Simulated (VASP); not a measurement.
# SiC in VASP: notebook

Runs on SiC. Level: PBE. Tasks: single point, relaxation of the atoms.

Program: VASP 6.6.1. These are calculated values, not measurements. Logs are shortened: lines on timing, memory, paths and dates and some standing lists are left out, and cuts for length are marked.

### Step 1. The cell of the first run

The typed cell holds 32 atoms: a = 6.188 Å, b = 6.188 Å, c = 10.129 Å, α = 90.00°, β = 90.00°, γ = 120.00°.

### Step 2. Single point, PBE

Contents of INCAR:

```
  PREC = Accurate
  ENCUT = 600
  EDIFF = 1E-6
  ISMEAR = -1
  SIGMA = 0.01
  LREAL = Auto
  LASPH = T
  NELM = 120
  ALGO = Normal
  ISIF = 2
  LWAVE = F
  LCHARG = F
  GGA = PE
  NBANDS = 86
  GGA_COMPAT = F
```

Contents of KPOINTS:

```
Automatic mesh
0
Gamma
  1 1 1
  0.25 0.25 0.25
```

Contents of POSCAR:

```
SiC
1.0
    6.1879230296      0.0000000560      0.0000000000
   -3.0939615633      5.3588985123      0.0000000000
    0.0000000000      0.0000000000     10.1287833600
Si C
16 16
Direct
    0.3345557763      0.1657348999      0.9375833803
    0.1657348999      0.3345557763      0.4375833803
    0.0009727514     -0.0013524553      0.6875845531
   -0.0013524553      0.0009727514      0.1875845531
    0.3345557763      0.6657348999      0.9375833803
    0.1657348999      0.8345557763      0.4375833803
    0.0009727514      0.4986475447      0.6875845531
   -0.0013524553      0.5009727514      0.1875845531
    0.8345557763      0.1657348999      0.9375833803
    0.6657348999      0.3345557763      0.4375833803
    0.5009727514     -0.0013524553      0.6875845531
    0.4986475447      0.0009727514      0.1875845531
    0.8345557763      0.6657348999      0.9375833803
    0.6657348999      0.8345557763      0.4375833803
    0.5009727514      0.4986475447      0.6875845531
    0.4986475447      0.5009727514      0.1875845531
    0.3351518761      0.1645618365      0.7501244826
    0.1645618365      0.3351518761      0.2501244826
   -0.0001746882      0.0005500033      0.5007065840
    0.0005500033     -0.0001746882      0.0007065840
    0.3351518761      0.6645618365      0.7501244826
    0.1645618365      0.8351518761      0.2501244826
   -0.0001746882      0.5005500033      0.5007065840
    0.0005500033      0.4998253118      0.0007065840
    0.8351518761      0.1645618365      0.7501244826
    0.6645618365      0.3351518761      0.2501244826
    0.4998253118      0.0005500033      0.5007065840
    0.5005500033     -0.0001746882      0.0007065840
    0.8351518761      0.6645618365      0.7501244826
    0.6645618365      0.8351518761      0.2501244826
    0.4998253118      0.5005500033      0.5007065840
    0.5005500033      0.4998253118      0.0007065840
```

Potentials or basis: VASP PAW PBE potentials, release 64 (Si, C).

Command:

```console
> cat potpaw_PBE.64/Si/POTCAR potpaw_PBE.64/C/POTCAR > POTCAR
> mpirun -np 1 vasp_std > vasp.out
```

OUTCAR:

```text
PREC = Accurate
   ENCUT = 600
   EDIFF = 1E-6
   ISMEAR = -1
   LREAL = Auto
   LASPH = T
   NELM = 120
   ISIF = 2
   GGA = PE

 ion  position               nearest neighbor table
   1  0.335  0.166  0.938-  28 1.89  17 1.90  20 1.90  32 1.90  12 3.09   9 3.09   9 3.09  13 3.09
                            13 3.09   5 3.09   5 3.09  15 3.10  11 3.10   3 3.10  16 3.10   4 3.11
   2  0.166  0.335  0.438-  23 1.89  18 1.90  19 1.90  31 1.90   7 3.09  10 3.09  10 3.09  14 3.09
                            14 3.09   6 3.09   6 3.09  16 3.10   8 3.10   4 3.10  15 3.10   3 3.11
   3  0.001  0.999  0.688-  25 1.89  19 1.89  29 1.90  17 1.90   6 3.09  11 3.09  11 3.09  15 3.09
                            15 3.09   7 3.09   7 3.09  13 3.10   9 3.10   1 3.10  14 3.10   2 3.11
   4  0.999  0.001  0.188-  22 1.89  20 1.89  30 1.90  18 1.90   9 3.09  12 3.09  12 3.09  16 3.09
                            16 3.09   8 3.09   8 3.09  14 3.10   6 3.10   2 3.10  13 3.10   1 3.11
   5  0.335  0.666  0.938-  32 1.89  21 1.90  24 1.90  28 1.90  16 3.09  13 3.09  13 3.09   9 3.09
                             9 3.09   1 3.09   1 3.09  11 3.10  15 3.10   7 3.10  12 3.10   8 3.11
   6  0.166  0.835  0.438-  19 1.89  22 1.90  23 1.90  27 1.90   3 3.09  14 3.09  14 3.09  10 3.09
                            10 3.09   2 3.09   2 3.09  12 3.10   4 3.10   8 3.10  11 3.10   7 3.11
   7  0.001  0.499  0.688-  29 1.89  23 1.89  25 1.90  21 1.90   2 3.09  15 3.09  15 3.09  11 3.09
                            11 3.09   3 3.09   3 3.09   9 3.10  13 3.10   5 3.10  10 3.10   6 3.11
   8  0.999  0.501  0.188-  18 1.89  24 1.89  26 1.90  22 1.90  13 3.09  16 3.09  16 3.09  12 3.09
                            12 3.09   4 3.09   4 3.09  10 3.10   2 3.10   6 3.10   9 3.10   5 3.11
   9  0.835  0.166  0.938-  20 1.89  25 1.90  28 1.90  24 1.90   4 3.09   1 3.09   1 3.09   5 3.09
[... 38 lines left out ...]
 A1 = (   6.1879230296,   0.0000000560,   0.0000000000)
 A2 = (  -3.0939615633,   5.3588985123,   0.0000000000)
 A3 = (   0.0000000000,   0.0000000000,  10.1287833600)

Analysis of symmetry for initial positions (statically):
=====================================================================
 Subroutine PRICEL returns following result:

  LATTYP: Found a hexagonal cell.
 ALAT       =     3.0939615148
 C/A-ratio  =     3.2737263575

  Lattice vectors:

 A1 = (   3.0939615148,   0.0000000280,   0.0000000000)
 A2 = (  -1.5469807817,   2.6794492561,   0.0000000000)
 A3 = (   0.0000000000,   0.0000000000,  10.1287833600)

   4 primitive cells build up your supercell.

 Routine SETGRP: Setting up the symmetry group for a
 hexagonal supercell.

 Subroutine GETGRP returns: Found  2 space group operations
 (whereof  1 operations were pure point group operations)
 out of a pool of 24 trial point group operations.

The static configuration has the point symmetry C_1 .
 The point group associated with its full space group is C_1h.

Analysis of symmetry for dynamics (positions and initial velocities):
=====================================================================
 Subroutine PRICEL returns following result:

  LATTYP: Found a hexagonal cell.
 ALAT       =     3.0939615148
 C/A-ratio  =     3.2737263575

  Lattice vectors:

 A1 = (   3.0939615148,   0.0000000280,   0.0000000000)
 A2 = (  -1.5469807817,   2.6794492561,   0.0000000000)
 A3 = (   0.0000000000,   0.0000000000,  10.1287833600)

   4 primitive cells build up your supercell.

 Routine SETGRP: Setting up the symmetry group for a
 hexagonal supercell.

 Subroutine GETGRP returns: Found  2 space group operations
 (whereof  1 operations were pure point group operations)
 out of a pool of 24 trial point group operations.

The dynamic configuration has the point symmetry C_1 .
 The point group associated with its full space group is C_1h.

 Subroutine INISYM returns: Found  2 space group operations
 (whereof  1 operations are pure point group operations),
 and found     4 'primitive' translations

[... 43 lines left out ...]
   TEBEG  =    0.0;   TEEND  =   0.0 temperature during run
   PSTRESS=    0.0 pullay stress
   NELECT =     128.0000    total number of electrons
   NUPDOWN=      -1.0000    fix difference up-down
   EMIN   =  10.00;   EMAX   =-10.00  energy-range for DOS
   EFERMI =   0.00;   METHOD = LEGACY
   ISMEAR =    -1;   SIGMA  =   0.01  broadening in eV -4-tet -1-fermi 0-gaus
   EFERMI_NEDOS =   21; number of points for ismear=-14 and -15
   IALGO  =     38    algorithm
   IMIX   =      4    mixing-type and parameters
     AMIX     =   0.40;   BMIX     =  1.00
     AMIX_MAG =   1.60;   BMIX_MAG =  1.00
  volume/ion in A,a.u.               =      10.50        70.83
  Fermi-wavevector in a.u.,A,eV,Ry     =   1.186913  2.242940 19.167379  1.408763
  Thomas-Fermi vector in A             =   2.323076
   LORBIT       =      0    0 simple, 1 ext, 2 COOP (PROOUT), +10 PAW based schemes
   GGA     = PE    functional components
   LHFCALC =     F    Hartree Fock is set to
   AEXX    =    0.0000 exact exchange contribution
   IVDW    =     0    specifies the selected vdW correction
   LEPSILON=     F    determine dielectric tensor
   LRPA    =     F    only Hartree local field effects (RPA)
 non-spin polarized calculation
  energy-cutoff  :      600.00
  volume of cell :      335.88
 maximum number of plane-waves:     11200
 NGX is ok and might be reduce to    50

 number of electron     127.9999999 magnetization

 Free energy of the ion-electron system (eV)
  ---------------------------------------------------
  ext. energy  EPLUGINS =         0.00000000
  ---------------------------------------------------
  free energy    TOTEN  =      -247.06599742 eV

  energy without entropy =     -247.06599742  energy(sigma->0) =     -247.06599742

 E-fermi :   7.6377     XC(G=0): -11.3090

 val. band max:        7.3494510387   @ k =  -0.2500  -0.2500   0.2500
 cond. band min:      11.5239773188   @ k =  -0.2500   0.5000   0.2500
 fundamental gap:      4.1745262800
 Fermi energy:         7.6377045655

 k-point     1 :       0.2500    0.2500    0.2500
  band No.  band energies     occupation
      1      -6.5316      2.00000
      2      -5.9497      2.00000
      3      -5.5244      2.00000
      4      -5.5244      2.00000
      5      -4.9714      2.00000
      6      -4.9714      2.00000
[... 305 lines left out ...]
     75      13.5190      0.00000
     76      13.5952      0.00000
 [bands above 76 left out]

------------------------ aborting loop because EDIFF is reached ----------------------------------------

  FORCE on cell =-STRESS in cart. coord.  units (eV):
  Direction    XX          YY          ZZ          XY          YZ          ZX
  --------------------------------------------------------------------------------------
  -------------------------------------------------------------------------------------
  Total       -6.2247236     -7.5936825      5.2096457     -1.1855532     -0.0174625     -0.0100820
  in kB      -29.6929217    -36.2230737     24.8508386     -5.6552773     -0.0832987     -0.0480926
  external PRESSURE =     -13.6883856 kB  Pullay stress =       0.0000000 kB

 VOLUME and BASIS-vectors are now :
 -----------------------------------------------------------------------------
  energy-cutoff  :      600.00
  volume of cell :      335.88
      direct lattice vectors                 reciprocal lattice vectors
     6.187923030  0.000000056  0.000000000     0.161605112  0.093302757  0.000000000
    -3.093961563  5.358898512  0.000000000    -0.000000002  0.186605511  0.000000000
     0.000000000  0.000000000 10.128783360     0.000000000  0.000000000  0.098728541

 POSITION                                       TOTAL-FORCE (eV/Angst)
 -----------------------------------------------------------------------------------
      1.55743      0.88816      9.49658        -0.093314      0.053105     -0.007968
     -0.00955      1.79285      4.43219         0.092648     -0.054260     -0.007968
     -3.08376      5.35165      6.96439         0.081044     -0.034419     -0.019510
      6.17654      0.00521      1.90000        -0.070330      0.052977     -0.019510
      0.01045      3.56761      9.49658        -0.093314      0.053105     -0.007968
     -1.55653      4.47230      4.43219         0.092648     -0.054260     -0.007968
[... 24 lines left out ...]
      1.54420      2.68240      5.07155        -0.073902      0.031345      0.013193
      1.55092      2.67851      0.00716         0.064097     -0.048328      0.013193
 -----------------------------------------------------------------------------------
    total drift:                               -0.000573     -0.000992      0.026968

  FREE ENERGIE OF THE ION-ELECTRON SYSTEM (eV)
  ---------------------------------------------------
  free  energy   TOTEN  =      -247.0659974245 eV

  energy  without entropy=     -247.0659974245  energy(sigma->0) =     -247.06599742
```

It took 3 min on 1 thread of Intel Xeon Platinum 8375C at 2.90GHz (Ice Lake), shared host; peak memory 0.48 GiB.

What came out:

```
Free energy            : -247.0660 eV
Pressure               : -1.4 GPa
Largest force          : 0.174 eV/Å
Band gap on the k mesh : 4.17 eV
```

Forces in eV/Å, atoms in the order of the input:
```
Si  -0.093  0.053 -0.008
Si   0.093 -0.054 -0.008
Si   0.081 -0.034 -0.020
Si  -0.070  0.053 -0.020
Si  -0.093  0.053 -0.008
Si   0.093 -0.054 -0.008
Si   0.081 -0.034 -0.020
Si  -0.070  0.053 -0.020
Si  -0.093  0.053 -0.008
Si   0.093 -0.054 -0.008
Si   0.081 -0.034 -0.020
Si  -0.070  0.053 -0.020
Si  -0.093  0.053 -0.008
Si   0.093 -0.054 -0.008
Si   0.081 -0.034 -0.020
Si  -0.070  0.053 -0.020
C   -0.150  0.087  0.014
C    0.150 -0.087  0.014
C   -0.074  0.031  0.013
C    0.064 -0.048  0.013
C   -0.150  0.087  0.014
C    0.150 -0.087  0.014
C   -0.074  0.031  0.013
C    0.064 -0.048  0.013
C   -0.150  0.087  0.014
C    0.150 -0.087  0.014
C   -0.074  0.031  0.013
C    0.064 -0.048  0.013
C   -0.150  0.087  0.014
C    0.150 -0.087  0.014
C   -0.074  0.031  0.013
C    0.064 -0.048  0.013
```

Stress tensor (GPa, compression positive):
```
-2.97 -0.57  0.00
-0.57 -3.62 -0.01
 0.00 -0.01  2.49
```

Caveat: the k points lie up to 0.59 Å⁻¹ apart; a shifted mesh leaves out Γ, where band edges can lie. A k mesh can miss the band edges.

### Step 3. Single point, PBE

Contents of INCAR:

```
SYSTEM = SiC
PREC = Accurate
ENCUT = 600
EDIFF = 1E-6
ISMEAR = -1
SIGMA = 0.01
LREAL = Auto
LASPH = .TRUE.
NELM = 120
ALGO = Normal
ISIF = 2
LWAVE = .FALSE.
LCHARG = .TRUE.
GGA = PE
LELF = .TRUE.
LVHAR = .TRUE.
NBANDS = 86
GGA_COMPAT = .FALSE.
```

KPOINTS is that of step 2.

Edit POSCAR of step 2 so:

```diff
@@ -2,4 +2,4 @@
 1.0
-    6.1879230296      0.0000000560      0.0000000000
-   -3.0939615633      5.3588985123      0.0000000000
+    6.1879230300      0.0000000560      0.0000000000
+   -3.0939615635      5.3588985120      0.0000000000
     0.0000000000      0.0000000000     10.1287833600
```

Potentials or basis: VASP PAW PBE potentials, release 64 (Si, C).

Command:

```console
> cat potpaw_PBE.64/Si/POTCAR potpaw_PBE.64/C/POTCAR > POTCAR
> mpirun -np 1 vasp_std > vasp.out
```

It took 3.1 min on 1 thread of Intel Xeon Platinum 8375C at 2.90GHz (Ice Lake), shared host; peak memory 0.48 GiB.

It converged, with:

| Property | Result |
| --- | --- |
| Free energy | -247.0660 eV |
| Pressure | -1.4 GPa |
| Largest force | 0.174 eV/Å |
| Band gap on the k mesh | 4.17 eV |

Forces in eV/Å, atoms in the order of the input:
```
Si  -0.093  0.053 -0.008
Si   0.093 -0.054 -0.008
Si   0.081 -0.034 -0.020
Si  -0.070  0.053 -0.020
Si  -0.093  0.053 -0.008
Si   0.093 -0.054 -0.008
Si   0.081 -0.034 -0.020
Si  -0.070  0.053 -0.020
Si  -0.093  0.053 -0.008
Si   0.093 -0.054 -0.008
Si   0.081 -0.034 -0.020
Si  -0.070  0.053 -0.020
Si  -0.093  0.053 -0.008
Si   0.093 -0.054 -0.008
Si   0.081 -0.034 -0.020
Si  -0.070  0.053 -0.020
C   -0.150  0.087  0.014
C    0.150 -0.087  0.014
C   -0.074  0.031  0.013
C    0.064 -0.048  0.013
C   -0.150  0.087  0.014
C    0.150 -0.087  0.014
C   -0.074  0.031  0.013
C    0.064 -0.048  0.013
C   -0.150  0.087  0.014
C    0.150 -0.087  0.014
C   -0.074  0.031  0.013
C    0.064 -0.048  0.013
C   -0.150  0.087  0.014
C    0.150 -0.087  0.014
C   -0.074  0.031  0.013
C    0.064 -0.048  0.013
```

Stress tensor (GPa, compression positive):
```
-2.97 -0.57  0.00
-0.57 -3.62 -0.01
 0.00 -0.01  2.49
```

Levels at points of the mesh, in eV from the valence-band top:
| k point | band 62 | band 63 | band 64 | band 65 | band 66 | band 67 |
| --- | --- | --- | --- | --- | --- | --- |
| (0.25, 0.25, 0.25) | -0.55 | -0.34 | 0.00 | 4.21 | 4.26 | 4.63 |

Caveat: the k points lie up to 0.59 Å⁻¹ apart; a shifted mesh leaves out Γ, where band edges can lie.

### Step 4. Relaxation of the atoms, PBE

Contents of INCAR:

```
ALGO = Normal ; EDIFF = 1E-7
EDIFFG = -0.03 ; ENCUT = 520
GGA = PE ; GGA_COMPAT = F
IBRION = 2 ; ISIF = 2
ISMEAR = -1 ; LASPH = T
LCHARG = F ; LREAL = Auto
LWAVE = F ; NELM = 120
NELMIN = 4 ; NSW = 100
PREC = Accurate ; SIGMA = 0.01
```

KPOINTS is that of step 3.

Contents of POSCAR:

```
SiC
1.0
    6.1879230300      0.0000000600      0.0000000000
   -3.0939615600      5.3588985100      0.0000000000
    0.0000000000      0.0000000000     10.1287833600
Si C
16 16
Direct
    0.3333333350      0.1666666650      0.9378448600
    0.1666666650      0.3333333350      0.4378448600
    0.0000000000      0.0000000000      0.6879001300
    0.0000000000      0.0000000000      0.1879001300
    0.3333333350      0.6666666650      0.9378448600
    0.1666666650      0.8333333350      0.4378448600
    0.0000000000      0.5000000000      0.6879001300
    0.0000000000      0.5000000000      0.1879001300
    0.8333333350      0.1666666650      0.9378448600
    0.6666666650      0.3333333350      0.4378448600
    0.5000000000      0.0000000000      0.6879001300
    0.5000000000      0.0000000000      0.1879001300
    0.8333333350      0.6666666650      0.9378448600
    0.6666666650      0.8333333350      0.4378448600
    0.5000000000      0.5000000000      0.6879001300
    0.5000000000      0.5000000000      0.1879001300
    0.3333333350      0.1666666650      0.7498071200
    0.1666666650      0.3333333350      0.2498071200
    0.0000000000      0.0000000000      0.5004468900
    0.0000000000      0.0000000000      0.0004468900
    0.3333333350      0.6666666650      0.7498071200
    0.1666666650      0.8333333350      0.2498071200
    0.0000000000      0.5000000000      0.5004468900
    0.0000000000      0.5000000000      0.0004468900
    0.8333333350      0.1666666650      0.7498071200
    0.6666666650      0.3333333350      0.2498071200
    0.5000000000      0.0000000000      0.5004468900
    0.5000000000      0.0000000000      0.0004468900
    0.8333333350      0.6666666650      0.7498071200
    0.6666666650      0.8333333350      0.2498071200
    0.5000000000      0.5000000000      0.5004468900
    0.5000000000      0.5000000000      0.0004468900
```

Command:

```console
> cat potpaw_PBE.64/Si/POTCAR potpaw_PBE.64/C/POTCAR > POTCAR
> mpirun -np 1 vasp_std > vasp.out
```

Run time: 1.8 min. Hardware: 1 thread of Intel Xeon Platinum 8375C at 2.90GHz (Ice Lake), shared host; peak memory 0.46 GiB.

The run converged. Its results:

| Property | Result |
| --- | --- |
| Free energy | -247.0688 eV |
| Energy gained by relaxing | 0.2 meV/atom |
| Ionic steps | 3 |
| Pressure after relaxing | -1.2 GPa |
| Largest force after relaxing | 0.004 eV/Å |
| Band gap on the k mesh | 4.21 eV |

Forces on the atoms (eV/Å):
```
Si   0.000  0.000  0.001
Si   0.000  0.000  0.001
Si   0.000  0.000 -0.001
Si   0.000  0.000 -0.001
Si   0.000  0.000  0.001
Si   0.000  0.000  0.001
Si   0.000  0.000 -0.001
Si   0.000  0.000 -0.001
Si   0.000  0.000  0.001
Si   0.000  0.000  0.001
Si   0.000  0.000 -0.001
Si   0.000  0.000 -0.001
Si   0.000  0.000  0.001
Si   0.000  0.000  0.001
Si   0.000  0.000 -0.001
Si   0.000  0.000 -0.001
C    0.000  0.000 -0.003
C    0.000  0.000 -0.003
C    0.000  0.000  0.004
C    0.000  0.000  0.004
C    0.000  0.000 -0.003
C    0.000  0.000 -0.003
C    0.000  0.000  0.004
C    0.000  0.000  0.004
C    0.000  0.000 -0.003
C    0.000  0.000 -0.003
C    0.000  0.000  0.004
C    0.000  0.000  0.004
C    0.000  0.000 -0.003
C    0.000  0.000 -0.003
C    0.000  0.000  0.004
C    0.000  0.000  0.004
```

Stress tensor (GPa, compression positive):
```
-3.19  0.00  0.00
 0.00 -3.19  0.00
 0.00  0.00  2.66
```

The path:
```
step  energy change (eV)  largest force (eV/Å)  pressure (GPa)
   1              0.0000                0.1333           -1.22
   2             -0.0023                0.1104           -1.23
   3             -0.0065                0.0038           -1.24
```

Final structure:
```cif
data_structure
_symmetry_space_group_name_H-M 'P 1'
_symmetry_Int_Tables_number 1
_cell_length_a 6.1879
_cell_length_b 6.1879
_cell_length_c 10.1288
_cell_angle_alpha 90.000
_cell_angle_beta 90.000
_cell_angle_gamma 120.000
_cell_volume 335.88
loop_
_atom_site_label
_atom_site_type_symbol
_atom_site_fract_x
_atom_site_fract_y
_atom_site_fract_z
_atom_site_occupancy
Si1 Si 0.33333 0.16667 0.93755 1
Si2 Si 0.16667 0.33333 0.43755 1
Si3 Si 0.00000 0.00000 0.68755 1
Si4 Si 0.00000 0.00000 0.18755 1
Si5 Si 0.33333 0.66667 0.93755 1
Si6 Si 0.16667 0.83333 0.43755 1
Si7 Si 0.00000 0.50000 0.68755 1
Si8 Si 0.00000 0.50000 0.18755 1
Si9 Si 0.83333 0.16667 0.93755 1
Si10 Si 0.66667 0.33333 0.43755 1
Si11 Si 0.50000 0.00000 0.68755 1
Si12 Si 0.50000 0.00000 0.18755 1
Si13 Si 0.83333 0.66667 0.93755 1
Si14 Si 0.66667 0.83333 0.43755 1
Si15 Si 0.50000 0.50000 0.68755 1
Si16 Si 0.50000 0.50000 0.18755 1
C1 C 0.33333 0.16667 0.75016 1
C2 C 0.16667 0.33333 0.25016 1
C3 C 0.00000 0.00000 0.50074 1
C4 C 0.00000 0.00000 0.00074 1
C5 C 0.33333 0.66667 0.75016 1
C6 C 0.16667 0.83333 0.25016 1
C7 C 0.00000 0.50000 0.50074 1
C8 C 0.00000 0.50000 0.00074 1
C9 C 0.83333 0.16667 0.75016 1
C10 C 0.66667 0.33333 0.25016 1
C11 C 0.50000 0.00000 0.50074 1
C12 C 0.50000 0.00000 0.00074 1
C13 C 0.83333 0.66667 0.75016 1
C14 C 0.66667 0.83333 0.25016 1
C15 C 0.50000 0.50000 0.50074 1
C16 C 0.50000 0.50000 0.00074 1
```

Levels at points of the mesh, in eV from the valence-band top:
```tsv
k point	band 61	band 62	band 63	band 64	band 65	band 66	band 67	band 68
(0.25, 0.25, 0.25)	-0.54	-0.54	-0.30	0.00	4.21	4.23	4.66	4.66
```

Caveat: the k points lie up to 1.17 Å⁻¹ apart; a shifted mesh leaves out Γ, where band edges can lie.
